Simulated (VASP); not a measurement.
# Mo (P6/mmm) in VASP: a series of runs, part 2 of 2

VASP 6.6.1. Earlier steps stand in the parts before.

**4. Single point, PBEsol (the distance across one plane changed)**

Input file INCAR:

```
SYSTEM = Mo
PREC     = Accurate       ! precision mode
ENCUT    = 520            ! plane-wave cutoff, eV
EDIFF    = 1E-6           ! SCF threshold, eV
ISMEAR   = 0              ! smearing method
SIGMA    = 0.15           ! smearing width, eV
LREAL    = .FALSE.        ! projectors in reciprocal space
LASPH    = .TRUE.         ! aspherical terms in the spheres
NELM     = 60             ! most SCF steps
ALGO     = Fast           ! electronic algorithm
ISIF     = 2              ! what is computed and relaxed
LWAVE    = .FALSE.        ! write WAVECAR
LCHARG   = .FALSE.        ! write CHGCAR
GGA      = PS             ! functional
NBANDS   = 36             ! bands
```

Input file KPOINTS:

```
Automatic mesh
0
G
  25 25 6
  0 0 0
```

Input file POSCAR:

```
Mo
1.0
   -1.3711677094     -2.3749321384      0.0000000000
    1.3711677094     -2.3749321384      0.0000000000
    0.0000000000      0.0000000000     15.9682842839
Mo
4
Direct
    0.0000000000      0.0000000000      0.5462232882
    0.0000000000      0.0000000000      0.0780318983
    0.0000000000      0.0000000000      0.2340956949
    0.0000000000      0.0000000000      0.3901594916
```

Potentials or basis: VASP PAW PBE potentials, release 64 (Mo_sv).

Started as:

```
cat potpaw_PBE.64/Mo_sv/POTCAR > POTCAR
mpirun -np 1 vasp_std > vasp.out
```

OUTCAR:

```text
SYSTEM = Mo
   PREC = Accurate
   ENCUT = 520
   EDIFF = 1E-6
   ISMEAR = 0
   LREAL = .FALSE.
   LASPH = .TRUE.
   NELM = 60
   ISIF = 2
   GGA = PS

 ion  position               nearest neighbor table
   1  0.000  0.000  0.546-   4 2.49
   2  0.000  0.000  0.078-   3 2.49
   3  0.000  0.000  0.234-   2 2.49   4 2.49
   4  0.000  0.000  0.390-   1 2.49   3 2.49

  LATTYP: Found a hexagonal cell.
 ALAT       =     2.7423354188
 C/A-ratio  =     5.8228778924

  Lattice vectors:

 A1 = (  -1.3711677094,   2.3749321384,   0.0000000000)
 A2 = (  -1.3711677094,  -2.3749321384,   0.0000000000)
 A3 = (   0.0000000000,   0.0000000000,  15.9682842839)

Analysis of symmetry for initial positions (statically):
=====================================================================
 Subroutine PRICEL returns:
 Original cell was already a primitive cell.

 Routine SETGRP: Setting up the symmetry group for a
 hexagonal supercell.

 Subroutine GETGRP returns: Found 24 space group operations
 (whereof 12 operations were pure point group operations)
 out of a pool of 24 trial point group operations.

The static configuration has the point symmetry C_6v.
 The point group associated with its full space group is D_6h.

Analysis of symmetry for dynamics (positions and initial velocities):
=====================================================================
 Subroutine PRICEL returns:
 Original cell was already a primitive cell.

 Routine SETGRP: Setting up the symmetry group for a
 hexagonal supercell.

 Subroutine GETGRP returns: Found 24 space group operations
 (whereof 12 operations were pure point group operations)
 out of a pool of 24 trial point group operations.

The dynamic configuration has the point symmetry C_6v.
 The point group associated with its full space group is D_6h.

 Subroutine INISYM returns: Found 24 space group operations
 (whereof 12 operations are pure point group operations),
 and found     1 'primitive' translations

[... 119 lines left out ...]
  volume/ion in A,a.u.               =      26.00       175.46
  Fermi-wavevector in a.u.,A,eV,Ry     =   1.331867  2.516864 24.134959  1.773869
  Thomas-Fermi vector in A             =   2.460845
   LORBIT       =      0    0 simple, 1 ext, 2 COOP (PROOUT), +10 PAW based schemes
   GGA     = PS    functional components
   LHFCALC =     F    Hartree Fock is set to
   AEXX    =    0.0000 exact exchange contribution
   IVDW    =     0    specifies the selected vdW correction
   LEPSILON=     F    determine dielectric tensor
   LRPA    =     F    only Hartree local field effects (RPA)
 non-spin polarized calculation
 RMM-DIIS sequential band-by-band and
 Gauss-broadening in eV      SIGMA  =   0.15
  energy-cutoff  :      520.00
  volume of cell :      104.00
 maximum number of plane-waves:      2824
   NGX = 11   NGY = 11   NGZ = 59

 number of electron      56.0000015 magnetization

 Free energy of the ion-electron system (eV)
  ---------------------------------------------------
  ext. energy  EPLUGINS =         0.00000000
  ---------------------------------------------------
  free energy    TOTEN  =       -41.57351257 eV

  energy without entropy =      -41.50793328  energy(sigma->0) =      -41.54072293

 E-fermi :   5.2891     XC(G=0):  -9.3421

 val. band max:        5.2817974417   @ k =   0.4000   0.0800   0.0000
 cond. band min:       5.3003993902   @ k =   0.1200   0.0000   0.5000
 fundamental gap:      0.0186019485
 Fermi energy:         5.2891129632

 k-point     1 :       0.0000    0.0000    0.0000
  band No.  band energies     occupation
      1     -55.5333      2.00000
      2     -55.4120      2.00000
      3     -55.2876      2.00000
      4     -55.2521      2.00000
      5     -30.4454      2.00000
      6     -29.8721      2.00000
[... 925 lines left out ...]
     35       9.5629      0.00000
     36       9.8781      0.00000

 [... further k-points ...]

------------------------ aborting loop because EDIFF is reached ----------------------------------------

  FORCE on cell =-STRESS in cart. coord.  units (eV):
  Direction    XX          YY          ZZ          XY          YZ          ZX
  --------------------------------------------------------------------------------------
  -------------------------------------------------------------------------------------
  Total       -2.3822507     -2.3822507     -0.5460064      0.0000000      0.0000000     -0.0000000
  in kB      -36.7001646    -36.7001646     -8.4115942      0.0000000      0.0000000     -0.0000000
  external PRESSURE =     -27.2706411 kB  Pullay stress =       0.0000000 kB

 VOLUME and BASIS-vectors are now :
 -----------------------------------------------------------------------------
  energy-cutoff  :      520.00
  volume of cell :      104.00
      direct lattice vectors                 reciprocal lattice vectors
    -1.371167709 -2.374932138  0.000000000    -0.364652695 -0.210532331  0.000000000
     1.371167709 -2.374932138  0.000000000     0.364652695 -0.210532331  0.000000000
     0.000000000  0.000000000 15.968284284     0.000000000  0.000000000  0.062624136

 POSITION                                       TOTAL-FORCE (eV/Angst)
 -----------------------------------------------------------------------------------
      0.00000      0.00000      8.72225        -0.000000      0.000000     -0.264860
      0.00000      0.00000      1.24604         0.000000     -0.000000      0.264860
      0.00000      0.00000      3.73811         0.000000     -0.000000     -0.581908
      0.00000      0.00000      6.23018         0.000000     -0.000000      0.581908
 -----------------------------------------------------------------------------------
    total drift:                                0.000000     -0.000000      0.000049

  FREE ENERGIE OF THE ION-ELECTRON SYSTEM (eV)
  ---------------------------------------------------
  free  energy   TOTEN  =       -41.5735125742 eV

  energy  without entropy=      -41.5079332814  energy(sigma->0) =      -41.54072293
```

OSZICAR:

```text
N       E                     dE             d eps       ncg     rms          rms(c)
DAV:   1     0.675350699878E+03    0.67535E+03   -0.35905E+04 20352   0.153E+03
DAV:   2    -0.225332885736E+02   -0.69788E+03   -0.68542E+03 21216   0.488E+02
DAV:   3    -0.435545777473E+02   -0.21021E+02   -0.20223E+02 24892   0.792E+01
[... 11 lines left out ...]
RMM:  15    -0.415734701347E+02   -0.30332E-03   -0.51612E-04 23843   0.474E-02    0.262E-02
RMM:  16    -0.415735003659E+02   -0.30231E-04   -0.15735E-04 22373   0.347E-02    0.921E-03
RMM:  17    -0.415735101186E+02   -0.97527E-05   -0.87321E-05 20616   0.156E-02    0.553E-03
RMM:  18    -0.415735117769E+02   -0.16583E-05   -0.19218E-05 17955   0.753E-03    0.179E-03
RMM:  19    -0.415735125742E+02   -0.79729E-06   -0.82699E-06 14762   0.475E-03
   1 F= -.41573513E+02 E0= -.41540723E+02  d E =-.655793E-01
```

Wall time 8.6 min (1 thread of Intel Xeon 6975P-C (Granite Rapids), shared host); peak memory 0.72 GiB.

What came out:

* Free energy: -41.5735 eV
* Largest force: 0.582 eV/Å
* Band gap on the k mesh: zero (bands 28 and 29 overlap by 1.32 eV)

Forces on the atoms (eV/Å):
```
Mo   0.000  0.000 -0.265
Mo   0.000  0.000  0.265
Mo   0.000  0.000 -0.582
Mo   0.000  0.000  0.582
```

Caveat: the cell differs from its parent crystal (the distance across one plane changed); there is no dipole correction, which matters where the two faces differ; the PAW data sets were made with another functional, which shifts forces and pressure a little.

**5. The runs side by side**

| cell | further INCAR settings | gap on the mesh (eV) | pressure (GPa) | largest force (eV/Å) |
| --- | --- | --- | --- | --- |
| a = 2.742, b = 2.742, c = 12.968 Å, angles 90.0, 90.0, 60.0°, 4 atoms | ALGO = Fast; EDIFF = 1e-06; NBANDS = 36 | none | -3.5 | 0.58 |
| a = 2.742, b = 2.742, c = 14.468 Å, angles 90.0, 90.0, 60.0°, 4 atoms | ALGO = Fast; EDIFF = 1e-07; NBANDS = 36 | none | -3.0 | 0.58 |
| a = 2.742, b = 2.742, c = 15.968 Å, angles 90.0, 90.0, 60.0°, 4 atoms | ALGO = Fast; EDIFF = 1e-06; NBANDS = 36 | none | - | 0.58 |

Alike in all rows: task single point; level PBEsol; potentials or basis VASP PAW PBE potentials, release 64 (Mo_sv); no spin polarisation; k mesh 25 × 25 × 6; cutoff (eV) 520; smearing gaussian 0.15 eV.

Caveats: the PAW data sets were made with another functional, which shifts forces and pressure a little; the cell stands under tension (at least some runs); there is no dipole correction, which matters where the two faces differ (at least some runs).

Total energies depend on the potentials used, so only differences within one code and one set of settings carry meaning.
